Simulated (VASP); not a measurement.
Here is a VASP 6.6.1 calculation.

The input INCAR:

```
PREC = Accurate ; ENCUT = 500
EDIFF = 1E-6 ; ISMEAR = 0
SIGMA = 0.02 ; LREAL = False
LASPH = True ; NELM = 120
ALGO = Normal ; ISIF = 2
LWAVE = False ; LCHARG = False
GGA = PS ; IVDW = 12
NBANDS = 16 ; GGA_COMPAT = False
```

Contents of KPOINTS:

```
Automatic mesh
0
Gamma
  10 10 10
```

POSCAR

```
InAs
1.0
    0.0000000000      2.7830566722      2.7830566722
    2.7830566722      0.0000000000      2.7830566722
    2.7830566722      2.7830566722      0.0000000000
In As
1 1
Direct
    0.0000000000      0.0000000000      0.0000000000
    0.2500000000      0.2500000000      0.2500000000
```

Potentials or basis: VASP PAW PBE potentials, release 64 (In_d, As).

The run is started by

```bash
$ cat potpaw_PBE.64/In_d/POTCAR potpaw_PBE.64/As/POTCAR > POTCAR
$ mpirun -np 1 vasp_std > vasp.out
```

What does it give for the band gap on the k mesh?

0.92 eV (least direct gap 0.95 eV).

Estimate the dispersion energy per atom.

-0.404 eV.

Estimate the pressure.

25.3 GPa.

Caveat: the cell stands under pressure; the PAW data sets were made with another functional, which shifts forces and pressure a little; spin-orbit coupling is left out, which moves the levels of the heavy elements. A k mesh can miss the band edges.

Run time: the PBEsol+D3(BJ) single point behind this (2 atoms in its input) needed 29 s on one MPI rank of Intel Xeon 8481C. The host was shared with other jobs.
